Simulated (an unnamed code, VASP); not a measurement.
## LiMgBN2 in VASP and in the unnamed code

The input POSCAR:

```
LiMgBN2
1.0
   -1.9037687249      1.9037687249      4.4723703875
    1.9037687249     -1.9037687249      4.4723703875
    1.9037687249      1.9037687249     -4.4723703875
Li Mg B N
1 1 1 2
Direct
    0.2500000000      0.7500000000      0.5000000000
    0.7500000000      0.2500000000      0.5000000000
    0.5000000000      0.5000000000      0.0000000000
    0.6508939408      0.6508939408      0.0000000000
    0.3491060592      0.3491060592      0.0000000000
```

INCAR.step1

```
PREC = Accurate
ENCUT = 520
ISMEAR = 0
SIGMA = 0.01
LREAL = False
LASPH = True
NELM = 60
NBANDS = 17
GGA = PE
ALGO = Normal
EDIFF = 1E-4
LWAVE = True
LCHARG = False
```

INCAR.step2

```
PREC = Accurate
ENCUT = 520
EDIFF = 1E-6
ISMEAR = 0
SIGMA = 0.01
LREAL = False
LASPH = True
NELM = 60
ALGO = Normal
ISIF = 2
LWAVE = False
LCHARG = True
METAGGA = R2SCAN
LMIXTAU = True
LELF = True
LVHAR = True
NBANDS = 17
ISTART = 1
```

The input KPOINTS:

```
regular mesh
0
Gamma
  8 8 8
```

Input for the unnamed code:

```yaml
crystal:
  lattice:
    - [-1.9037687249, 1.9037687249, 4.4723703875]
    - [1.9037687249, -1.9037687249, 4.4723703875]
    - [1.9037687249, 1.9037687249, -4.4723703875]
  atoms:
    - { symbol: Li, position: [0.25, 0.75, 0.5] }
    - { symbol: Mg, position: [0.75, 0.25, 0.5] }
    - { symbol: B, position: [0.5, 0.5, 0.0] }
    - { symbol: "N", position: [0.6508939408, 0.6508939408, 0.0] }
    - { symbol: "N", position: [0.3491060592, 0.3491060592, 0.0] }
kpoints:
  mp_grid: { grid: [8, 8, 8] }
hamiltonian:
  xc: r2scan
scf:
  occupations: { method: fixed }
  n_extra_bands: 5
output:
  forces: true
  stress: true
  eigenvalues: true
```

Alike in both runs: task single point; functional r2SCAN; k mesh 8 × 8 × 8; no spin polarisation.

|  | VASP | unnamed code |
| --- | --- | --- |
| version | VASP 6.6.1 | unnamed code |
| potentials or method | VASP PAW PBE potentials, release 64 (Li_sv, Mg, B, N) | plane waves, PAW |
| plane-wave cutoff (eV) | 520 | 500 |
| occupations | gaussian, width 0.01 eV | fixed |
| valence electrons in the cell | 18 | 26 |

```csv
,VASP,unnamed code,unnamed code less VASP
gap on the k mesh at the Fermi level (eV),2.90,2.89,-0.009
rms of the force components (eV/Å),0.174,0.180,+0.0063
```

VASP's potentials were made for PBE, not for r2SCAN. Atom by atom the forces differ by 0.006 eV/Å (rms over components). VASP's potentials hold 18 valence electrons a cell and the unnamed code's 26, so a difference there can come from the potentials and not from the codes.

Noted on VASP's run: the cutoff is under 1.25 times that of the potentials, so the pressure is a little rough.

Run times:

|  | VASP | unnamed code |
| --- | --- | --- |
| wall time | not given | 8.8 s |
| run on | 1 core | 2 threads |
| processor | Intel Xeon 6975P-C (Granite Rapids) | Arm Neoverse V2 |
| launch command | `mpirun -np 1 vasp_std > vasp.out` | `dft run input.yaml --threads 2 --pin off --max-ram 3686MiB --backend cpu --events-out ev --progress --plain --runs-dir out` |

Each time is that of a single run on a shared host, so it is rough. A time includes anything else that the run computed. The unnamed code was a development build.
